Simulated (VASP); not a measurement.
Cu:

```
Cu
1.0
     0.00000    1.81000    1.81000
     1.81000    0.00000    1.81000
     1.81000    1.81000    0.00000
Cu
1
Direct
  0.00000 0.00000 0.00000
```

```yaml
Program: VASP 6.6.1
Task: relaxation of cell and atoms
Functional: LDA
Potentials_or_basis: VASP PAW LDA potentials, release 64 (Cu_sv_GW)
Cutoff: 820 eV
k_mesh: 12 × 12 × 12
Occupations: gaussian, width 0.1 eV
Spin: no spin polarisation
```

At the start: pressure -14.1 GPa; volume 11.86 Å³/atom.

Problem. Where does the relaxation end?

Solution. Over 5 steps the energy falls by 46.6 meV/atom and the volume is 10.89 Å³/atom (-8.2 %); space group Fm-3m (No. 225, to 0.1 Å) before and after.

Step by step:
```tsv
step	energy change (eV)	largest force (eV/Å)	pressure (GPa)	volume (Å³)
1	0.0000	0.0000	-14.05	11.86
2	-0.0128	0.0000	16.11	10.16
3	-0.0466	0.0000	-0.16	10.89
4	-0.0466	0.0000	0.19	10.87
5	-0.0466	0.0000	-0.07	10.89
```

Final structure:
```
Cu
1.0
     0.00000    1.75920    1.75920
     1.75920    0.00000    1.75920
     1.75920    1.75920    0.00000
Cu
1
Direct
  0.00000 0.00000 0.00000
```

The LDA cell relaxation behind this took 63 s of wall time on one MPI rank of AMD EPYC 9R14 (Zen 4). Command: `mpirun -np 1 vasp_std > vasp.out`. The host was shared with other jobs.
